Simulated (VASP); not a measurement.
Input of a VASP 6.6.1 run:

INCAR

```
SYSTEM = Ag
ALGO     = Normal         ! electronic algorithm
EDIFF    = 1E-6           ! SCF threshold, eV
ENCUT    = 500            ! plane-wave cutoff, eV
GGA      = CA             ! functional
GGA_COMPAT= .FALSE.      
ISIF     = 2              ! what is computed and relaxed
ISMEAR   = 0              ! smearing method
LASPH    = .TRUE.         ! aspherical terms in the spheres
LCHARG   = .TRUE.         ! write CHGCAR
LELF     = .TRUE.         ! ELF
LREAL    = .FALSE.        ! projectors in reciprocal space
LVHAR    = .TRUE.       
LWAVE    = .FALSE.        ! write WAVECAR
NBANDS   = 18             ! bands
NELM     = 120            ! most SCF steps
PREC     = Accurate       ! precision mode
SIGMA    = 0.1            ! smearing width, eV
```

The input KPOINTS:

```
k-points
0
G
  8 8 4
  0 0 0
```

POSCAR

```
Ag
1.0
    2.8604603343      0.0000000000      0.0000000000
   -1.4302301671      2.4772313160      0.0000000000
    0.0000000000      0.0000000000      4.5465323978
Ag
2
Direct
    0.3333333333      0.6666666667      0.2500000000
    0.6666666667      0.3333333333      0.7500000000
```

Potentials or basis: VASP PAW LDA potentials, release 64 (Ag).

The run is started by

```bash
$ cat potpaw_LDA.64/Ag/POTCAR > POTCAR
$ mpirun -np 1 vasp_std > vasp.out
```

Q: What does it give for the band gap on the k mesh?

A: Zero (bands 11 and 12 overlap by 6.61 eV).

Q: What does it give for the pressure?

A: 0.2 GPa.

Run time: the LDA single point behind this (2 atoms in its input) needed 8.8 s on one MPI rank of Intel Xeon (Emerald Rapids). The host was shared, so the time is rough.
